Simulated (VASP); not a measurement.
Wanted: the native input for a VASP 6.6.1 run.

| Property | Result |
| --- | --- |
| Task | single point |
| Functional | LDA |
| Potentials or basis | VASP PAW LDA potentials, release 64 (O) |
| Cutoff | 600 eV |
| k mesh | 5 × 5 × 5 |
| Occupations | methfessel-paxton, width 0.05 eV |
| Spin | no spin polarisation |
| Dipole correction | no |
| Further INCAR settings | ALGO = Normal; EDIFF = 1e-06; NBANDS = 16 |

The structure of O lies in POSCAR:

```
O
1.0
    4.4281130000      0.0000000000      0.0000000000
    0.0000000000      4.4281130000      0.0000000000
    0.0000000000      0.0000000000      4.4281130000
O
3
Direct
    0.0000000000      0.5000000000      0.0000000000
    0.5000000000      0.0000000000      0.0000000000
    0.0000000000      0.0000000000      0.5000000000
```

The input as run:

INCAR

```
SYSTEM = O
PREC = Accurate ; ENCUT = 600
EDIFF = 1E-6 ; ISMEAR = 1
SIGMA = 0.05 ; LREAL = .FALSE.
LASPH = .TRUE. ; NELM = 120
ALGO = Normal ; ISIF = 2
LWAVE = .FALSE. ; LCHARG = .FALSE.
GGA = CA ; NBANDS = 16
GGA_COMPAT = .FALSE.
```

KPOINTS

```
regular mesh
0
G
  5 5 5
  0 0 0
```

Potentials or basis: VASP PAW LDA potentials, release 64 (O).

Command:

```bash
$ cat potpaw_LDA.64/O/POTCAR > POTCAR
$ mpirun -np 1 vasp_std > vasp.out
```

Results of the run:

```json
{
 "Pressure": "-9.3 GPa",
 "Band gap on the k mesh": "zero (band 9 reaches -6.72 eV, above the bottom of band 10 at -6.96 eV)"
}
```

Wall time 5 s on 1 thread of Intel(R) Xeon(R) 6975P-C (Granite Rapids), with other jobs on the host, peak memory 0.15 GiB.
